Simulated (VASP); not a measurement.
A run of VASP 6.6.1 is set up as follows.

Contents of POSCAR:

```
CaO
1.0
    0.0000000000      2.6067317366      2.6067317366
    2.6067317366      0.0000000000      2.6067317366
    2.6067317366      2.6067317366      0.0000000000
Ca O
1 1
Direct
    0.0000000000      0.0000000000      0.0000000000
    0.2500000000      0.2500000000      0.2500000000
```

File INCAR.step1:

```
SYSTEM = CaO
PREC = Accurate ; ENCUT = 500
EDIFF = 1E-8 ; ISMEAR = 0
SIGMA = 0.01 ; LREAL = .FALSE.
LASPH = .TRUE. ; NELM = 80
ALGO = Normal ; LWAVE = .TRUE.
LCHARG = .FALSE. ; METAGGA = R2SCAN
LMIXTAU = .TRUE.
```

The input INCAR.step2:

```
SYSTEM = CaO
PREC = Accurate ; ENCUT = 500
EDIFF = 1E-8 ; ISMEAR = 0
SIGMA = 0.01 ; LREAL = .FALSE.
LASPH = .TRUE. ; NELM = 1
ALGO = Exact ; LWAVE = .TRUE.
LCHARG = .FALSE. ; METAGGA = R2SCAN
LMIXTAU = .TRUE. ; NBANDS = 55
LOPTICS = .TRUE. ; ISTART = 1
```

INCAR.step3

```
SYSTEM = CaO
PREC = Accurate ; ENCUT = 500
EDIFF = 1E-8 ; ISMEAR = 0
SIGMA = 0.01 ; LREAL = .FALSE.
LASPH = .TRUE. ; ALGO = EVGW0
LWAVE = .FALSE. ; LCHARG = .FALSE.
METAGGA = R2SCAN ; LMIXTAU = .TRUE.
NELMGW = 1 ; NBANDS = 55
ENCUTGW = 150.0 ; NOMEGA = 96
PRECFOCK = Fast ; ISTART = 1
NBANDSGW = 16 ; OMEGAMAX = 20
```

File KPOINTS:

```
regular mesh
0
G
  6 6 6
  0 0 0
```

Potentials or basis: VASP PAW PBE potentials, release 64 (Ca_sv_GW, O_GW).

Run with:

```bash
$ cat potpaw_PBE.64/Ca_sv_GW/POTCAR potpaw_PBE.64/O_GW/POTCAR > POTCAR
$ cp INCAR.step1 INCAR
$ mpirun -np 1 vasp_std > vasp.out
$ cp INCAR.step2 INCAR
$ mpirun -np 1 vasp_std > vasp.out
$ cp INCAR.step3 INCAR
$ mpirun -np 1 vasp_std > vasp.out
```

Question: Estimate the quasiparticle gap.

Answer: 4.79 eV.

Question: Predict the least direct quasiparticle gap.

Answer: 5.38 eV.

Question: Estimate the least direct gap of the starting levels on the mesh.

Answer: 4.38 eV.

Caveat: bands, screening cutoff and mesh are small and nothing is extrapolated, so the quasiparticle values aren't converged; the structure was generated, so it needn't be the stable form of CaO.

Cost: the VASP run behind this (2 atoms in its input) needed 5.9 min of wall time on one MPI rank of AMD EPYC 9R45 (Zen 5). The host was shared, so the time is rough.
